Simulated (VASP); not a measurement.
PrScO:

```
CELL_PARAMETERS angstrom
4.09002 0.00000 0.00000
-2.04501 3.54206 0.00000
0.00000 0.00000 4.19307
ATOMIC_POSITIONS crystal
Pr 0.00000 0.00000 0.00000
Sc 0.66667 0.33333 0.50000
O 0.33333 0.66667 0.50000
```

The cell was generated, and may not be a known phase.

- Program: VASP 6.6.1
- Task: relaxation of cell and atoms
- Functional: PBE
- Potentials or basis: VASP PAW PBE potentials, release 64 (Pr_3, Sc_sv, O), 4f in core
- Cutoff: 600 eV
- k mesh: 6 × 6 × 5
- Occupations: gaussian, width 0.2 eV
- Spin: no spin polarisation

At the start: pressure -1.9 GPa; volume 20.25 Å³/atom.

Q: Where does the relaxation end?

A: Over 15 steps the energy falls by 609.2 meV/atom and the volume is 21.85 Å³/atom (+7.9 %); space group P-6m2 (No. 187, to 0.1 Å) before and after.

The path:
| step | energy change (eV) | largest force (eV/Å) | pressure (GPa) | volume (Å³) |
| --- | --- | --- | --- | --- |
| 1 | 0.0000 | 0.0000 | -1.94 | 60.75 |
| 2 | -0.2970 | 0.0000 | 1.44 | 58.48 |
| 3 | -0.6839 | 0.0000 | 22.38 | 50.57 |
| 4 | -0.7546 | 0.0000 | 14.73 | 52.69 |
| 5 | -0.7425 | 0.0000 | 18.54 | 51.55 |
| 6 | -0.8086 | 0.0000 | 18.93 | 51.68 |
| 7 | -0.9465 | 0.0000 | 20.68 | 51.99 |
| 8 | -0.9134 | 0.0000 | 26.18 | 52.27 |
| 9 | -0.9829 | 0.0000 | 23.48 | 52.21 |
| 10 | -1.2006 | 0.0000 | 19.56 | 53.91 |
| 11 | -1.6443 | 0.0000 | 9.70 | 59.21 |
| 12 | -1.7181 | 0.0000 | -3.83 | 70.59 |
| 13 | -1.8077 | 0.0000 | 1.35 | 65.47 |
| 14 | -1.8159 | 0.0000 | 1.11 | 65.50 |
| 15 | -1.8275 | 0.0000 | 0.45 | 65.55 |

Final structure:
```
Pr Sc O
1.0
     3.52528    0.00000    0.00000
    -1.76264    3.05298    0.00000
     0.00000    0.00000    6.09048
Pr Sc O
1 1 1
Direct
  0.00000 0.00000 0.00000
  0.66667 0.33333 0.50000
  0.33333 0.66667 0.50000
```

Caveat: a cell axis changed by over 15 % at a fixed basis, so the end point is rough; the run has no spin polarisation.

Cost: the PBE cell relaxation behind this (3 atoms in its input) needed 8.3 min on one MPI rank of Intel Xeon Platinum 8259CL (Skylake/Cascade Lake). The command was `mpirun -np 1 vasp_std > vasp.out`. The host was shared with other jobs, which can slow a run.
